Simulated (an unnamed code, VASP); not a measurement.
## Two plane-wave programs on MnHg

```xyz
2
Lattice="3.2815 0.0000 0.0000 0.0000 3.2815 0.0000 0.0000 0.0000 3.2815" Properties=species:S:1:pos:R:3 pbc="T T T"
Mn    1.6408    1.6408    1.6408
Hg    0.0000    0.0000    0.0000
```

Alike in both runs: task relaxation of cell and atoms; functional PBE; k mesh 10 × 10 × 10; occupations fermi-dirac, width 0.05 eV; collinear spin.

|  | VASP | unnamed code |
| --- | --- | --- |
| version | VASP 6.6.1 | unnamed code |
| potentials or method | VASP PAW PBE potentials, release 64 (Mn_pv, Hg) | PAW with the unnamed code's default frozen-core files, scalar-relativistic |
| plane-wave cutoff (eV) | 600 | 420 |
| valence electrons in the cell | 25 | 35 |

```tsv
	VASP	unnamed code	unnamed code less VASP
net moment per atom (μB)	1.97	1.96	-0.008
size of the moment on the site where the two differ most (μB)	3.85	3.89	+0.046
relaxed volume (Å³/atom)	18.45	18.34	-0.110
relaxed length of the cell vector where the two differ most in proportion (Å)	3.329	3.323	-0.0066
```

Site moments also hang on the region over which each program counts them. VASP's potentials hold 25 valence electrons a cell and the unnamed code's 35, so a difference there can come from the potentials and not from the codes.

Spin-orbit coupling is off throughout.

Time and hardware:

|  | VASP | unnamed code |
| --- | --- | --- |
| wall time | not given | 26 s |
| run on | 1 core | 1 thread |
| processor | Intel Xeon 6975P-C (Granite Rapids) | Arm Neoverse V1 |
| launch command | `mpirun -np 1 vasp_std > vasp.out` | `dft run input.yaml --threads 1 --pin off --max-ram 3072MiB --backend cpu --events-out ev --progress --plain --runs-dir out` |

Each time is that of a single run on a host shared with other jobs, which can slow it. The unnamed code's time covers its whole relaxation, of 4 steps. The unnamed code was a development build.
